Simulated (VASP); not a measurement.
# Na2Te2H (P-3m1) in VASP: notebook

The runs below take Na2Te2H through single point, relaxation of cell and atoms, with PBE.

Everything below comes from runs of VASP 6.6.1. Logs are shortened: lines on timing, memory, paths and dates and some standing lists are left out, and cuts for length are marked.

## 1. The cell of the first run

It takes space group P-3m1 (No. 164, trigonal). The conventional cell has a = 3.911 Å, b = 3.911 Å, c = 9.344 Å, α = 90.00°, β = 90.00°, γ = 120.00°. Na (site symmetry 3m) has 3 H at 2.61 Å and 3 Te at 3.22 Å and 3 Na at 3.44 Å within 3.5 Å. Within 4.5 Å of Te (site symmetry 3m) lie 9 Te at 3.12 to 3.91 Å and 4 Na at 3.22 to 4.45 Å and 3 H at 4.25 Å. H (site symmetry -3m) has 6 Na at 2.61 Å within 3.4 Å.

The cell was generated, and may not be a known phase.

## 2. Single point, PBE

Contents of INCAR:

```
PREC = Accurate ; ENCUT = 500
EDIFF = 1E-6 ; ISMEAR = 0
SIGMA = 0.2 ; LREAL = False
LASPH = True ; NELM = 120
ALGO = Normal ; ISIF = 2
LWAVE = False ; LCHARG = True
GGA = PE ; LELF = True
LVHAR = True ; NBANDS = 22
GGA_COMPAT = False
```

Contents of KPOINTS:

```
regular mesh
0
Gamma
  5 5 3
```

Contents of POSCAR:

```
Na2Te2H
1.0
    3.9113528692      0.0000000028      0.0000000000
   -1.9556764370      3.3873309465      0.0000000000
    0.0000000000      0.0000000000      9.3439561039
Na Te H
2 2 1
Direct
    0.6666666667      0.3333333333      0.8608564500
    0.3333333333      0.6666666667      0.1391435500
    0.6666666667      0.3333333333      0.3849811428
    0.3333333333      0.6666666667      0.6150188572
    0.0000000000      0.0000000000      0.0000000000
```

Potentials or basis: VASP PAW PBE potentials, release 64 (Na_pv, Te, H).

On the command line:

```sh
> cat potpaw_PBE.64/Na_pv/POTCAR potpaw_PBE.64/Te/POTCAR potpaw_PBE.64/H/POTCAR > POTCAR
> mpirun -np 1 vasp_std > vasp.out
```

OUTCAR:

```text
PREC = Accurate
   ENCUT = 500
   EDIFF = 1E-6
   ISMEAR = 0
   LREAL = False
   LASPH = True
   NELM = 120
   ISIF = 2
   GGA = PE

 ion  position               nearest neighbor table
   1  0.667  0.333  0.861-   4 3.22   4 3.22   4 3.22
   2  0.333  0.667  0.139-   3 3.22   3 3.22   3 3.22
   3  0.667  0.333  0.385-   4 3.12   4 3.12   4 3.12   2 3.22   2 3.22   2 3.22
   4  0.333  0.667  0.615-   3 3.12   3 3.12   3 3.12   1 3.22   1 3.22   1 3.22
   5  0.000  0.000  0.000-

  LATTYP: Found a hexagonal cell.
 ALAT       =     3.9113528692
 C/A-ratio  =     2.3889320182

  Lattice vectors:

 A1 = (   3.9113528692,   0.0000000028,   0.0000000000)
 A2 = (  -1.9556764370,   3.3873309465,   0.0000000000)
 A3 = (   0.0000000000,   0.0000000000,   9.3439561039)

Analysis of symmetry for initial positions (statically):
=====================================================================
 Subroutine PRICEL returns:
 Original cell was already a primitive cell.

 Routine SETGRP: Setting up the symmetry group for a
 hexagonal supercell.

 Subroutine GETGRP returns: Found 12 space group operations
 (whereof 12 operations were pure point group operations)
 out of a pool of 24 trial point group operations.

The static configuration has the point symmetry D_3d.

Analysis of symmetry for dynamics (positions and initial velocities):
=====================================================================
 Subroutine PRICEL returns:
 Original cell was already a primitive cell.

 Routine SETGRP: Setting up the symmetry group for a
 hexagonal supercell.

 Subroutine GETGRP returns: Found 12 space group operations
 (whereof 12 operations were pure point group operations)
 out of a pool of 24 trial point group operations.

The dynamic configuration has the point symmetry D_3d.

 Subroutine INISYM returns: Found 12 space group operations
 (whereof 12 operations are pure point group operations),
 and found     1 'primitive' translations

----------------------------------------------------------------------------------------

                                     Primitive cell

  volume of cell :     123.7985

  direct lattice vectors                    reciprocal lattice vectors
     3.911352869  0.000000003  0.000000000     0.255666015  0.147608843  0.000000000
    -1.955676437  3.387330947  0.000000000    -0.000000000  0.295217685  0.000000000
     0.000000000  0.000000000  9.343956104     0.000000000  0.000000000  0.107021051

  length of vectors
     3.911352869  3.911352869  9.343956104     0.295217685  0.295217685  0.107021051

  position of ions in fractional coordinates (direct lattice)
     0.666666667  0.333333333  0.860856450
     0.333333333  0.666666667  0.139143550
     0.666666667  0.333333333  0.384981143
     0.333333333  0.666666667  0.615018857
     0.000000000  0.000000000  0.000000000

  ion indices of the primitive-cell ions
   primitive index   ion index
                 1           1
                 2           2
                 3           3
                 4           4
                 5           5

----------------------------------------------------------------------------------------

 KPOINTS: regular mesh

Automatic generation of k-mesh.
 Grid dimensions read from file:
 generate k-points for:    5    5    3

 Generating k-lattice:

  Cartesian coordinates                     Fractional coordinates (reciprocal lattice)
     0.051133203  0.029521769  0.000000000     0.200000000  0.000000000  0.000000000
    -0.000000000  0.059043537  0.000000000     0.000000000  0.200000000  0.000000000
     0.000000000  0.000000000  0.035673684     0.000000000  0.000000000  0.333333333

  Length of vectors
     0.059043537  0.059043537  0.035673684

  Shift w.r.t. Gamma in fractional coordinates (k-lattice)
     0.000000000  0.000000000  0.000000000

 Subroutine IBZKPT returns following result:
 ===========================================

 Found     12 irreducible k-points:

 Following reciprocal coordinates:
            Coordinates               Weight
  0.000000  0.000000  0.000000      1.000000
  0.200000  0.000000  0.000000      6.000000
  0.400000  0.000000  0.000000      6.000000
  0.200000  0.200000  0.000000      6.000000
  0.400000  0.200000  0.000000      6.000000
  0.000000  0.000000  0.333333      2.000000
  0.200000  0.000000  0.333333      6.000000
 -0.000000  0.200000  0.333333      6.000000
  0.400000  0.000000  0.333333      6.000000
 -0.000000  0.400000  0.333333      6.000000
  0.200000  0.200000  0.333333     12.000000
  0.400000  0.200000  0.333333     12.000000
   k-points           NKPTS =     12   k-points in BZ     NKDIM =     12   number of bands    NBANDS=     22
   number of dos      NEDOS =    301   number of ions     NIONS =      5
   total plane-waves  NPLWV =  63000
   dimension x,y,z NGX =    30 NGY =   30 NGZ =   70
   dimension x,y,z NGXF=    60 NGYF=   60 NGZF=  140
   ions per type =               2   2   1
   NGX,Y,Z   is equivalent  to a cutoff of  12.75, 12.75, 12.45 a.u.
   NGXF,Y,Z  is equivalent  to a cutoff of  25.50, 25.50, 24.91 a.u.
 SYSTEM =  unknown system
   PREC   = accura    normal or accurate (medium, high low for compatibility)
   ISTART =      0    job   : 0-new  1-cont  2-samecut
   ICHARG =      2    charge: 1-file 2-atom 10-const
   ISPIN  =      1    spin polarized calculation?
   LNONCOLLINEAR =      F non collinear calculations
   LSORBIT =      F    spin-orbit coupling
   LASPH  =      T    aspherical Exc in radial PAW
   ENCUT  =  500.0 eV  36.75 Ry    6.06 a.u.   7.13  7.13 17.04*2*pi/ulx,y,z
   NELM   =    120;   NELMIN=  2; NELMDL= -5     # of ELM steps
   EDIFF  = 0.1E-05   stopping-criterion for ELM
   LREAL  =      F    real-space projection
   EDIFFG = 0.1E-04   stopping-criterion for IOM
   NSW    =      0    number of steps for IOM
   IBRION =     -1    ionic relax: 0-MD 1-quasi-New 2-CG
   NFREE  =      0    steps in history (QN), initial steepest desc. (CG)
   ISIF   =      2    stress and relaxation
   ISYM   =      2    0-nonsym 1-usesym 2-fastsym
   POTIM  = 0.5000    time-step for ionic-motion
   TEBEG  =    0.0;   TEEND  =   0.0 temperature during run
   PSTRESS=    0.0 pullay stress
   NELECT =      27.0000    total number of electrons
   NUPDOWN=      -1.0000    fix difference up-down
   EMIN   =  10.00;   EMAX   =-10.00  energy-range for DOS
   EFERMI =   0.00;   METHOD = LEGACY
   ISMEAR =     0;   SIGMA  =   0.20  broadening in eV -4-tet -1-fermi 0-gaus
   EFERMI_NEDOS =   21; number of points for ismear=-14 and -15
   IALGO  =     38    algorithm
   IMIX   =      4    mixing-type and parameters
     AMIX     =   0.40;   BMIX     =  1.00
     AMIX_MAG =   1.60;   BMIX_MAG =  1.00
  volume/ion in A,a.u.               =      24.76       167.09
  Fermi-wavevector in a.u.,A,eV,Ry     =   0.985427  1.862186 13.212149  0.971066
  Thomas-Fermi vector in A             =   2.116733
   LORBIT       =      0    0 simple, 1 ext, 2 COOP (PROOUT), +10 PAW based schemes
   GGA     = PE    functional components
   LHFCALC =     F    Hartree Fock is set to
   AEXX    =    0.0000 exact exchange contribution
   IVDW    =     0    specifies the selected vdW correction
   LEPSILON=     F    determine dielectric tensor
   LRPA    =     F    only Hartree local field effects (RPA)
 non-spin polarized calculation
 Gauss-broadening in eV      SIGMA  =   0.20
  energy-cutoff  :      500.00
  volume of cell :      123.80
 maximum number of plane-waves:      3158
 NGX is ok and might be reduce to    30
   NGX = 15   NGY = 15   NGZ = 35

 number of electron      27.0000023 magnetization

 Free energy of the ion-electron system (eV)
  ---------------------------------------------------
  ext. energy  EPLUGINS =         0.00000000
  ---------------------------------------------------
  free energy    TOTEN  =       -12.59880549 eV

  energy without entropy =      -12.52827210  energy(sigma->0) =      -12.56353880

 E-fermi :   3.5079     XC(G=0):  -8.3766

 val. band max:        3.4273373683   @ k =   0.4000   0.0000   0.3333
 cond. band min:       3.5853146913   @ k =   0.4000   0.0000   0.0000
 fundamental gap:      0.1579773230
 Fermi energy:         3.5078864087

 k-point     1 :       0.0000    0.0000    0.0000
  band No.  band energies     occupation
      1     -20.8335      2.00000
      2     -20.8084      2.00000
      3     -20.8084      2.00000
      4     -20.8000      2.00000
      5     -20.8000      2.00000
      6     -20.7996      2.00000
[... 14 lines left out ...]
     21      10.8209      0.00000
     22      11.7819      0.00000

 k-point     2 :       0.2000    0.0000    0.0000
  band No.  band energies     occupation
      1     -20.8313      2.00000
      2     -20.8174      2.00000
      3     -20.8107      2.00000
      4     -20.8049      2.00000
      5     -20.8006      2.00000
      6     -20.7981      2.00000
[... 14 lines left out ...]
     21      10.9918      0.00000
     22      11.0668      0.00000

 k-point     3 :       0.4000    0.0000    0.0000
  band No.  band energies     occupation
      1     -20.8311      2.00000
      2     -20.8286      2.00000
      3     -20.8143      2.00000
      4     -20.8079      2.00000
      5     -20.8019      2.00000
      6     -20.8006      2.00000
[... 14 lines left out ...]
     21      10.2557      0.00000
     22      10.3750      0.00000
[... 176 lines left out ...]
 k-point    11 :       0.2000    0.2000    0.3333
  band No.  band energies     occupation
      1     -20.8299      2.00000
      2     -20.8244      2.00000
      3     -20.8174      2.00000
      4     -20.8058      2.00000
      5     -20.8039      2.00000
      6     -20.7989      2.00000
[... 14 lines left out ...]
     21       9.8172      0.00000
     22      10.9045      0.00000

 k-point    12 :       0.4000    0.2000    0.3333
  band No.  band energies     occupation
      1     -20.8298      2.00000
      2     -20.8283      2.00000
      3     -20.8203      2.00000
      4     -20.8074      2.00000
      5     -20.8035      2.00000
      6     -20.8015      2.00000
[... 14 lines left out ...]
     21      10.0670      0.00000
     22      11.1232      0.00000

------------------------ aborting loop because EDIFF is reached ----------------------------------------

  FORCE on cell =-STRESS in cart. coord.  units (eV):
  Direction    XX          YY          ZZ          XY          YZ          ZX
  --------------------------------------------------------------------------------------
  -------------------------------------------------------------------------------------
  Total       -0.0357769     -0.0357769      0.5740361     -0.0000000      0.0000000      0.0000000
  in kB       -0.4630175     -0.4630175      7.4290681     -0.0000000      0.0000000      0.0000000
  external PRESSURE =       2.1676777 kB  Pullay stress =       0.0000000 kB

 VOLUME and BASIS-vectors are now :
 -----------------------------------------------------------------------------
  energy-cutoff  :      500.00
  volume of cell :      123.80
      direct lattice vectors                 reciprocal lattice vectors
     3.911352869  0.000000003  0.000000000     0.255666015  0.147608843  0.000000000
    -1.955676437  3.387330947  0.000000000    -0.000000000  0.295217685  0.000000000
     0.000000000  0.000000000  9.343956104     0.000000000  0.000000000  0.107021051

 POSITION                                       TOTAL-FORCE (eV/Angst)
 -----------------------------------------------------------------------------------
      1.95568      1.12911      8.04380        -0.000000      0.000000      0.022006
     -0.00000      2.25822      1.30015         0.000000     -0.000000     -0.022006
      1.95568      1.12911      3.59725        -0.000000      0.000000      0.022281
     -0.00000      2.25822      5.74671         0.000000     -0.000000     -0.022281
      0.00000      0.00000      0.00000        -0.000000     -0.000000      0.000000
 -----------------------------------------------------------------------------------
    total drift:                               -0.000000      0.000000      0.000000

  FREE ENERGIE OF THE ION-ELECTRON SYSTEM (eV)
  ---------------------------------------------------
  free  energy   TOTEN  =       -12.5988054938 eV

  energy  without entropy=      -12.5282721023  energy(sigma->0) =      -12.56353880
```

Wall time 1.7 min (1 thread of Intel Xeon 8481C, shared host); peak memory 0.25 GiB.

What came out:

```
Free energy            : -12.5988 eV
Pressure               : 0.2 GPa
Largest force          : 0.022 eV/Å
Band gap on the k mesh : zero (an odd number of electrons rules out a gap without spin polarisation)
```

Forces on the atoms (eV/Å):
```
Na   0.000  0.000  0.022
Na   0.000  0.000 -0.022
Te   0.000  0.000  0.022
Te   0.000  0.000 -0.022
H    0.000  0.000  0.000
```

Stress tensor (GPa, compression positive):
```
-0.05  0.00  0.00
 0.00 -0.05  0.00
 0.00  0.00  0.74
```

Levels at points of the mesh, in eV from the Fermi level:
| k point | band 11 | band 12 | band 13 | band 14 | band 15 | band 16 |
| --- | --- | --- | --- | --- | --- | --- |
| (0.00, 0.00, 0.00) | -0.53 | -0.45 | -0.45 | 1.16 | 1.16 | 3.50 |

Caveat: the k points lie up to 0.37 Å⁻¹ apart, too coarse for converged energies and pressures of a metal; spin-orbit coupling is left out, which moves the levels of the heavy elements; an odd number of electrons without spin polarisation forces a metal; a magnetic or distorted state may lie lower.

## 3. Relaxation of cell and atoms, PBE

This run uses another cell than the first one, of 20.76 Å³/atom.

Contents of INCAR:

```
SYSTEM = Na2Te2H
PREC = Accurate
ENCUT = 500
EDIFF = 1E-7
ISMEAR = 0
SIGMA = 0.2
LREAL = .False.
LASPH = .True.
NELM = 120
ALGO = Normal
ISIF = 3
LWAVE = .False.
LCHARG = .False.
GGA = PE
IBRION = 2
NSW = 36
EDIFFG = -0.08
GGA_COMPAT = .False.
NELMIN = 4
```

Contents of KPOINTS:

```
regular mesh
0
Gamma
  5 5 3
  0 0 0
```

Contents of POSCAR:

```
Na2Te2H
1.0
    4.0976360700      0.0000000000      0.0000000000
   -2.0488180400      3.5486569300      0.0000000000
    0.0000000000      0.0000000000      7.1397177700
Na Te H
2 2 1
Direct
    0.6666666700      0.3333333300      0.7165814000
    0.3333333300      0.6666666700      0.2834186000
    0.6666666700      0.3333333300      0.3709472100
    0.3333333300      0.6666666700      0.6290527900
    0.0000000000      0.0000000000      0.0000000000
```

Potentials or basis: VASP PAW PBE potentials, release 64 (Na_pv, Te, H).

On the command line:

```sh
> cat potpaw_PBE.64/Na_pv/POTCAR potpaw_PBE.64/Te/POTCAR potpaw_PBE.64/H/POTCAR > POTCAR
> mpirun -np 1 vasp_std > vasp.out
```

It took 5.7 min on 1 thread of Intel Xeon 8481C, shared host; peak memory 0.23 GiB.

It converged, with:

```
Free energy                           : -12.1299 eV
Relaxed volume                        : 28.86 Å³/atom
Relaxed cell                          : a = 5.064 Å, b = 5.064 Å, c = 6.498 Å, α = 90.00°, β = 90.00°, γ = 120.00°
Space group after relaxing (to 0.1 Å) : P-3m1 (No. 164)
Energy gained by relaxing             : 1363.9 meV/atom
Ionic steps                           : 22
Pressure after relaxing               : 0.2 GPa
Largest force after relaxing          : 0.043 eV/Å
Band gap on the k mesh                : zero (an odd number of electrons rules out a gap without spin polarisation)
```

Forces in eV/Å, atoms in the order of the input:
```
Na   0.000  0.000  0.036
Na   0.000  0.000 -0.036
Te   0.000  0.000 -0.043
Te   0.000  0.000  0.043
H    0.000  0.000  0.000
```

Stress tensor (GPa, compression positive):
```
0.13 0.00 0.00
0.00 0.13 0.00
0.00 0.00 0.30
```

Step by step:
| step | energy change (eV) | largest force (eV/Å) | pressure (GPa) | volume (Å³) |
| --- | --- | --- | --- | --- |
| 1 | 0.0000 | 5.3656 | 31.66 | 103.82 |
| 2 | -5.4601 | 0.4105 | -0.64 | 178.47 |
| 3 | -5.4608 | 0.5515 | 0.01 | 171.24 |
| 4 | -5.4651 | 0.4865 | -0.30 | 174.46 |
| 5 | -5.5307 | 0.4839 | -0.41 | 173.34 |
| 6 | -5.6728 | 0.5175 | -0.54 | 169.66 |
| 7 | -5.8917 | 0.9153 | -0.08 | 160.81 |
| 8 | -3.5211 | 5.8819 | 9.52 | 136.72 |
| 9 | -5.7502 | 1.1841 | 0.47 | 159.17 |
| 10 | -5.7525 | 1.3328 | 0.67 | 157.75 |
| 11 | -5.8057 | 1.2997 | 0.51 | 157.67 |
| 12 | -5.9528 | 1.2056 | 0.07 | 157.34 |
| 13 | -6.1783 | 1.0082 | -0.53 | 156.40 |
| 14 | -6.1708 | 0.2838 | -0.07 | 153.26 |
| 15 | -6.2518 | 0.8426 | -0.59 | 155.18 |
| 16 | -6.2570 | 0.6990 | -0.51 | 154.56 |
| 17 | -6.4478 | 0.2692 | -0.98 | 152.46 |
| 18 | -6.5594 | 0.7572 | -1.19 | 148.60 |
| 19 | -6.6690 | 0.6591 | -0.47 | 142.44 |
| 20 | -6.7293 | 0.4453 | 0.92 | 134.80 |
| 21 | -6.7772 | 0.2924 | 0.61 | 137.60 |
| 22 | -6.8193 | 0.0429 | 0.19 | 144.30 |

Final structure:
```
Na Te H
1.0
     5.06367    0.00000    0.00000
    -2.53183    4.38526    0.00000
     0.00000    0.00000    6.49850
Na Te H
2 2 1
Direct
  0.66667 0.33333 0.89260
  0.33333 0.66667 0.10740
  0.66667 0.33333 0.42799
  0.33333 0.66667 0.57201
  0.00000 0.00000 0.00000
```

Levels at points of the mesh, in eV from the Fermi level:
```
           k point  band 10  band 11  band 12  band 13  band 14  band 15  band 16  band 17
(0.00, 0.00, 0.00)    -3.72    -3.37    -3.09    -0.91    -0.46    -0.46     3.02     4.89
```

Caveat: the volume moved by over 15 % at a fixed basis, so the end points are rough; spin-orbit coupling is left out, which moves the levels of the heavy elements; an odd number of electrons without spin polarisation forces a metal; a magnetic or distorted state may lie lower; the relaxation stopped at a loose force limit of 0.08 eV/Å, so its end isn't a converged minimum.

The gap in the log of VASP goes by the Fermi energy; the results here count the filled bands.